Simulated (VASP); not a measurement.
BiSb, 2 atoms in the cell. Symmetry: R3m, No. 160, trigonal system. The conventional cell has a = 4.524 Å, b = 4.524 Å, c = 10.644 Å, α = 90.00°, β = 90.00°, γ = 120.00°. Sb (site symmetry 3m) has 6 Bi at 2.97 to 3.38 Å within 3.9 Å. Bi (site symmetry 3m) has 6 Sb at 2.97 to 3.38 Å within 3.9 Å.  This cell differs from its parent crystal: atoms shifted along a free coordinate, c/a of the conventional cell at fixed volume 2.3530.

| Quantity | Value |
| --- | --- |
| Program | VASP 6.6.1 |
| Task | single point |
| Functional | LDA |
| Potentials or basis | VASP PAW LDA potentials, release 64 (Sb, Bi_d) |
| Cutoff | 500 eV |
| k mesh | 9 × 9 × 9 |
| Occupations | gaussian, width 0.03 eV |
| Spin | no spin polarisation |
| Dipole correction | no |
| Further INCAR settings | ALGO = Normal; EDIFF = 1e-06; NBANDS = 17 |

Potentials or basis: VASP PAW LDA potentials, release 64 (Sb, Bi_d).

Command:

```bash
$ cat potpaw_LDA.64/Sb/POTCAR potpaw_LDA.64/Bi_d/POTCAR > POTCAR
$ mpirun -np 1 vasp_std > vasp.out
```

Hardware: 1 thread of Intel Xeon 8481C, on a shared host.

Problem. Estimate the wall time of this run.

Solution. Wall time 36 s on 1 thread of Intel Xeon 8481C (shared host), peak memory 0.21 GiB. Counts: scf iterations 11, k points 85.
